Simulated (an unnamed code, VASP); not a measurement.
**Be2H3Br: VASP beside the unnamed code**

Contents of INCAR:

```
SYSTEM = Be2H3Br
ALGO     = Normal         ! electronic algorithm
EDIFF    = 1E-6           ! SCF threshold, eV
EDIFFG   = -0.01          ! ionic threshold
ENCUT    = 600            ! plane-wave cutoff, eV
GGA      = PE             ! functional
IBRION   = 2              ! ionic algorithm
ISIF     = 3              ! what is computed and relaxed
ISMEAR   = 0              ! smearing method
LASPH    = .TRUE.         ! aspherical terms in the spheres
LCHARG   = .FALSE.        ! write CHGCAR
LREAL    = .FALSE.        ! projectors in reciprocal space
LWAVE    = .FALSE.        ! write WAVECAR
NELM     = 80             ! most SCF steps
NSW      = 100            ! ionic steps
PREC     = Accurate       ! precision mode
SIGMA    = 0.1            ! smearing width, eV
```

Contents of KPOINTS:

```
k-points
0
G
  12 12 12
  0 0 0
```

The input POSCAR:

```
Be2H3Br
1.0
    1.7030906176      0.9832798265      5.3154232436
   -1.7030906176      0.9832798265      5.3154232436
    0.0000000000     -1.9665596531      5.3154232436
Be H Br
2 3 1
Direct
    0.9419268109      0.9419268109      0.9419268109
    0.0580731891      0.0580731891      0.0580731891
    0.0000000000      0.5000000000      0.5000000000
    0.5000000000      0.0000000000      0.5000000000
    0.5000000000      0.5000000000      0.0000000000
    0.5000000000      0.5000000000      0.5000000000
```

Input for the unnamed code:

```yaml
crystal:
  lattice:
    - [1.7030906176, 0.9832798265, 5.3154232436]
    - [-1.7030906176, 0.9832798265, 5.3154232436]
    - [0.0, -1.9665596531, 5.3154232436]
  atoms:
    - { symbol: Be, position: [0.9419268109, 0.9419268109, 0.9419268109] }
    - { symbol: Be, position: [0.0580731891, 0.0580731891, 0.0580731891] }
    - { symbol: H, position: [0.0, 0.5, 0.5] }
    - { symbol: H, position: [0.5, 0.0, 0.5] }
    - { symbol: H, position: [0.5, 0.5, 0.0] }
    - { symbol: Br, position: [0.5, 0.5, 0.5] }
basis:
  ecutwfc: 420
kpoints:
  mp_grid: { grid: [12, 12, 12] }
hamiltonian:
  xc: pbe
scf:
  occupations: { method: gaussian, width: 0.1 }
output:
  forces: true
  stress: true
  eigenvalues: true
relax:
  adjacent_minimum: "off"
  f_tol: 0.01
  max_steps: 80
  cell: { stress_tol: 0.05 }
```

Change from the starting cell: species swapped into the Li2ZnCu3 type (R-3m, No. 166).

Alike in both runs: task relaxation of cell and atoms; functional PBE; k mesh 12 × 12 × 12; occupations gaussian, width 0.1 eV; no spin polarisation.

```csv
,VASP,unnamed code
version,VASP 6.6.1,unnamed code
potentials or method,"VASP PAW PBE potentials, release 64 (Be, H, Br)","scalar-relativistic, plane waves, PAW"
plane-wave cutoff (eV),600,420
valence electrons in the cell,14,14
```

```csv
,VASP,unnamed code,unnamed code less VASP
"gap on the k mesh at the Fermi level, each at its own relaxed structure (eV)",none,none,-
relaxed volume (Å³/atom),8.94,8.93,-0.008
relaxed length of the cell vector where the two differ most in proportion (Å),5.657,5.653,-0.0038
```

A gap of «none» marks a metal or a gap that the smearing closes.

How long it took:

|  | VASP | unnamed code |
| --- | --- | --- |
| wall time | not given | 37 s |
| run on | 1 core | 1 thread |
| processor | Intel Xeon Platinum 8375C (Ice Lake) | Arm Neoverse V2 |
| launch command | `mpirun -np 1 vasp_std > vasp.out` | `dft run input.yaml --threads 1 --pin off --max-ram 2048MiB --backend cpu --events-out ev --progress --plain --runs-dir out` |

Each time is that of a single run on a shared host, so it is rough. The unnamed code's time covers its whole relaxation, of 6 steps. The unnamed code was a development build.
